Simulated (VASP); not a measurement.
# Hf4Al3Cl (P-6m2) in VASP: single point with PBE

Aim: the single point of Hf4Al3Cl with PBE.

All numbers are computed with VASP 6.6.1; they aren't measurements. Logs are shortened: lines on timing, memory, paths and dates and some standing lists are left out, and cuts for length are marked.

### 1 The cell of the first run

The structure is hexagonal, space group P-6m2 (No. 187). Conventional cell: a = 4.358 Å, b = 4.358 Å, c = 14.211 Å, α = 90.00°, β = 90.00°, γ = 120.00°. Within 3.3 Å of Hf (site symmetry 3m) lie 1 Hf at 2.54 Å and 1 Al at 2.72 Å. Hf (site symmetry -6m2) has 3 Al at 2.52 Å and 2 Hf at 2.54 Å within 3.3 Å. Hf (site symmetry -6m2) has 3 Cl at 2.52 Å and 6 Al at 3.13 Å within 3.3 Å. Al (site symmetry -6m2) has 3 Hf at 2.52 Å within 3.3 Å. Al (site symmetry 3m) has 4 Hf at 2.72 to 3.13 Å and 3 Cl at 3.13 Å and 1 Al at 3.71 Å within 3.8 Å. Within 3.3 Å of Cl (site symmetry -6m2) lie 3 Hf at 2.52 Å and 6 Al at 3.13 Å.

The cell was generated, and may not be a known phase.

### 2 Single point, PBE

File INCAR:

```
SYSTEM = Hf4Al3Cl
  ALGO = Normal
  EDIFF = 1E-7
  ENCUT = 520
  GGA = PE
  ISIF = 2
  ISMEAR = 0
  LASPH = .TRUE.
  LCHARG = .TRUE.
  LELF = .TRUE.
  LREAL = .FALSE.
  LVHAR = .TRUE.
  LWAVE = .FALSE.
  NBANDS = 38
  NELM = 80
  PREC = Accurate
  SIGMA = 0.1
```

File KPOINTS:

```
k-points
0
G
  12 12 4
  0 0 0
```

File POSCAR:

```
Hf4Al3Cl
1.0
    4.3577372918      0.0000000000      0.0000000000
   -2.1788686459      3.7739111977      0.0000000000
    0.0000000000      0.0000000000     14.2105343273
Hf Al Cl
4 3 1
Direct
    0.6666666667      0.3333333333      0.1784339824
    0.6666666667      0.3333333333      0.8215660176
    0.6666666667      0.3333333333      0.0000000000
    0.0000000000      0.0000000000      0.5000000000
    0.3333333333      0.6666666667      0.0000000000
    0.6666666667      0.3333333333      0.3695323650
    0.6666666667      0.3333333333      0.6304676350
    0.3333333333      0.6666666667      0.5000000000
```

Potentials or basis: VASP PAW PBE potentials, release 64 (Hf_pv, Al, Cl).

Command:

```
> cat potpaw_PBE.64/Hf_pv/POTCAR potpaw_PBE.64/Al/POTCAR potpaw_PBE.64/Cl/POTCAR > POTCAR
> mpirun -np 1 vasp_std > vasp.out
```

OUTCAR:

```text
SYSTEM = Hf4Al3Cl
   EDIFF = 1E-7
   ENCUT = 520
   GGA = PE
   ISIF = 2
   ISMEAR = 0
   LASPH = .TRUE.
   LREAL = .FALSE.
   NELM = 80
   PREC = Accurate

 ion  position               nearest neighbor table
   1  0.667  0.333  0.178-   3 2.54   6 2.72   5 3.57   5 3.57   5 3.57
   2  0.667  0.333  0.822-   3 2.54   7 2.72   5 3.57   5 3.57   5 3.57
   3  0.667  0.333  0.000-   5 2.52   5 2.52   5 2.52   1 2.54   2 2.54
   4  0.000  0.000  0.500-   8 2.52   8 2.52   8 2.52   6 3.13   7 3.13   7 3.13   6 3.13   7 3.13
                             6 3.13
   5  0.333  0.667  0.000-   3 2.52   3 2.52   3 2.52   2 3.57   1 3.57   2 3.57   1 3.57   1 3.57
                             2 3.57
   6  0.667  0.333  0.370-   1 2.72   4 3.13   4 3.13   4 3.13
   7  0.667  0.333  0.630-   2 2.72   4 3.13   4 3.13   4 3.13
   8  0.333  0.667  0.500-   4 2.52   4 2.52   4 2.52

  LATTYP: Found a hexagonal cell.
 ALAT       =     4.3577372918
 C/A-ratio  =     3.2609892189

  Lattice vectors:

 A1 = (   4.3577372918,   0.0000000000,   0.0000000000)
 A2 = (  -2.1788686459,   3.7739111977,   0.0000000000)
 A3 = (   0.0000000000,   0.0000000000,  14.2105343273)

Analysis of symmetry for initial positions (statically):
=====================================================================
 Subroutine PRICEL returns:
 Original cell was already a primitive cell.

 Routine SETGRP: Setting up the symmetry group for a
 hexagonal supercell.

 Subroutine GETGRP returns: Found 12 space group operations
 (whereof 12 operations were pure point group operations)
 out of a pool of 24 trial point group operations.

The static configuration has the point symmetry D_3h.

Analysis of symmetry for dynamics (positions and initial velocities):
=====================================================================
 Subroutine PRICEL returns:
 Original cell was already a primitive cell.

 Routine SETGRP: Setting up the symmetry group for a
 hexagonal supercell.

 Subroutine GETGRP returns: Found 12 space group operations
 (whereof 12 operations were pure point group operations)
 out of a pool of 24 trial point group operations.

The dynamic configuration has the point symmetry D_3h.

 Subroutine INISYM returns: Found 12 space group operations
 (whereof 12 operations are pure point group operations),
 and found     1 'primitive' translations

[... 106 lines left out ...]
   EDIFF  = 0.1E-06   stopping-criterion for ELM
   LREAL  =      F    real-space projection
   EDIFFG = 0.1E-05   stopping-criterion for IOM
   NSW    =      0    number of steps for IOM
   IBRION =     -1    ionic relax: 0-MD 1-quasi-New 2-CG
   NFREE  =      0    steps in history (QN), initial steepest desc. (CG)
   ISIF   =      2    stress and relaxation
   ISYM   =      2    0-nonsym 1-usesym 2-fastsym
   POTIM  = 0.5000    time-step for ionic-motion
   TEBEG  =    0.0;   TEEND  =   0.0 temperature during run
   PSTRESS=    0.0 pullay stress
   NELECT =      56.0000    total number of electrons
   NUPDOWN=      -1.0000    fix difference up-down
   EMIN   =  10.00;   EMAX   =-10.00  energy-range for DOS
   EFERMI =   0.00;   METHOD = LEGACY
   ISMEAR =     0;   SIGMA  =   0.10  broadening in eV -4-tet -1-fermi 0-gaus
   EFERMI_NEDOS =   21; number of points for ismear=-14 and -15
   IALGO  =     38    algorithm
   IMIX   =      4    mixing-type and parameters
     AMIX     =   0.40;   BMIX     =  1.00
     AMIX_MAG =   1.60;   BMIX_MAG =  1.00
  volume/ion in A,a.u.               =      29.21       197.14
  Fermi-wavevector in a.u.,A,eV,Ry     =   1.016833  1.921536 14.067746  1.033950
  Thomas-Fermi vector in A             =   2.150200
   LORBIT       =      0    0 simple, 1 ext, 2 COOP (PROOUT), +10 PAW based schemes
   GGA     = PE    functional components
   LHFCALC =     F    Hartree Fock is set to
   AEXX    =    0.0000 exact exchange contribution
   IVDW    =     0    specifies the selected vdW correction
   LEPSILON=     F    determine dielectric tensor
   LRPA    =     F    only Hartree local field effects (RPA)
 non-spin polarized calculation
 Gauss-broadening in eV      SIGMA  =   0.10
  energy-cutoff  :      520.00
  volume of cell :      233.70
 maximum number of plane-waves:      6324
   NGX = 17   NGY = 17   NGZ = 53

 number of electron      55.9999999 magnetization

 Free energy of the ion-electron system (eV)
  ---------------------------------------------------
  ext. energy  EPLUGINS =         0.00000000
  ---------------------------------------------------
  free energy    TOTEN  =       -42.34359999 eV

  energy without entropy =      -42.28998367  energy(sigma->0) =      -42.31679183

 E-fermi :   2.8270     XC(G=0):  -8.9204

 val. band max:        2.8164041839   @ k =   0.1667   0.1667   0.2500
 cond. band min:       2.8307412347   @ k =   0.2500   0.1667   0.5000
 fundamental gap:      0.0143370508
 Fermi energy:         2.8269683332

 k-point     1 :       0.0000    0.0000    0.0000
  band No.  band energies     occupation
      1     -28.9471      2.00000
      2     -28.9471      2.00000
      3     -28.8855      2.00000
      4     -28.8106      2.00000
      5     -28.8106      2.00000
      6     -28.8042      2.00000
[... 973 lines left out ...]
     37       4.6623      0.00000
     38       4.7103      0.00000

 [... further k-points ...]
[... 5 lines left out ...]
  --------------------------------------------------------------------------------------
  -------------------------------------------------------------------------------------
  Total       -0.1366715     -0.1366715     -0.3023455      0.0000000     -0.0000000      0.0000000
  in kB       -0.9369694     -0.9369694     -2.0727690      0.0000000     -0.0000000      0.0000000
  external PRESSURE =      -1.3155693 kB  Pullay stress =       0.0000000 kB

 VOLUME and BASIS-vectors are now :
 -----------------------------------------------------------------------------
  energy-cutoff  :      520.00
  volume of cell :      233.70
      direct lattice vectors                 reciprocal lattice vectors
     4.357737292  0.000000000  0.000000000     0.229476890  0.132488544  0.000000000
    -2.178868646  3.773911198  0.000000000     0.000000000  0.264977088  0.000000000
     0.000000000  0.000000000 14.210534327     0.000000000  0.000000000  0.070370331

 POSITION                                       TOTAL-FORCE (eV/Angst)
 -----------------------------------------------------------------------------------
      2.17887      1.25797      2.53564        -0.000000     -0.000000     -0.042453
      2.17887      1.25797     11.67489        -0.000000     -0.000000      0.042453
      2.17887      1.25797      0.00000        -0.000000      0.000000     -0.000000
      0.00000      0.00000      7.10527         0.000000     -0.000000     -0.000000
     -0.00000      2.51594      0.00000         0.000000     -0.000000     -0.000000
      2.17887      1.25797      5.25125        -0.000000     -0.000000     -0.002164
      2.17887      1.25797      8.95928        -0.000000     -0.000000      0.002164
     -0.00000      2.51594      7.10527         0.000000     -0.000000     -0.000000
 -----------------------------------------------------------------------------------
    total drift:                               -0.000001      0.000001     -0.000000

  FREE ENERGIE OF THE ION-ELECTRON SYSTEM (eV)
  ---------------------------------------------------
  free  energy   TOTEN  =       -42.3435999920 eV

  energy  without entropy=      -42.2899836735  energy(sigma->0) =      -42.31679183
```

OSZICAR:

```text
N       E                     dE             d eps       ncg     rms          rms(c)
DAV:   1     0.239188780566E+03    0.23919E+03   -0.27686E+04  4980   0.128E+03
DAV:   2    -0.266491241014E+02   -0.26584E+03   -0.25638E+03  5378   0.287E+02
DAV:   3    -0.477421424903E+02   -0.21093E+02   -0.20516E+02  5592   0.538E+01
[... 18 lines left out ...]
DAV:  22    -0.423436013343E+02    0.36433E-05   -0.12546E-05  5730   0.117E-02    0.131E-02
DAV:  23    -0.423436005238E+02    0.81058E-06   -0.71113E-06  5994   0.703E-03    0.139E-02
DAV:  24    -0.423436001489E+02    0.37488E-06   -0.20745E-06  5256   0.430E-03    0.727E-03
DAV:  25    -0.423436000184E+02    0.13049E-06   -0.26061E-07  4334   0.133E-03    0.365E-03
DAV:  26    -0.423435999920E+02    0.26392E-07   -0.29047E-08  3114   0.661E-04
   1 F= -.42343600E+02 E0= -.42316792E+02  d E =-.536163E-01
```

stdout:

```text
POSCAR found type information on POSCAR HfAlCl
 POSCAR found :  3 types and       8 ions
 scaLAPACK will be used
 LDA part: xc-table for (Slater+PW92), standard interpolation
 POSCAR, INCAR and KPOINTS ok, starting setup
 FFT: planning ... GRIDC
 FFT: planning ... GRID_SOFT
 FFT: planning ... GRID
 WAVECAR not read
 entering main loop
```

Run time: 18 min. Hardware: 1 thread of AMD EPYC 7R43 (Zen 3), shared host; peak memory 0.56 GiB.

Results:

```
Free energy            : -42.3436 eV
Pressure               : -0.1 GPa
Largest force          : 0.042 eV/Å
Band gap on the k mesh : zero (bands 28 and 29 overlap by 0.59 eV)
```

Forces on the atoms (eV/Å):
```
Hf   0.000  0.000 -0.042
Hf   0.000  0.000  0.042
Hf   0.000  0.000  0.000
Hf   0.000  0.000  0.000
Al   0.000  0.000  0.000
Al   0.000  0.000 -0.002
Al   0.000  0.000  0.002
Cl   0.000  0.000  0.000
```

Stress tensor (GPa, compression positive):
```
-0.09  0.00  0.00
 0.00 -0.09  0.00
 0.00  0.00 -0.21
```

Levels at points of the mesh, in eV from the Fermi level:
| k point | band 25 | band 26 | band 27 | band 28 | band 29 | band 30 | band 31 | band 32 |
| --- | --- | --- | --- | --- | --- | --- | --- | --- |
| (0.00, 0.00, 0.00) | -0.27 | -0.21 | -0.21 | 0.46 | 0.46 | 1.07 | 1.07 | 1.09 |
| (0.50, 0.00, 0.00) | -0.71 | -0.50 | -0.31 | -0.20 | 0.18 | 0.25 | 0.55 | 0.61 |
| (0.00, 0.00, 0.50) | -0.68 | -0.20 | -0.20 | 0.40 | 0.40 | 0.74 | 1.06 | 1.06 |
| (0.50, 0.00, 0.50) | -0.59 | -0.57 | -0.52 | -0.29 | 0.05 | 0.45 | 0.51 | 0.85 |

Caveat: spin-orbit coupling is left out, which moves the levels of the heavy elements.
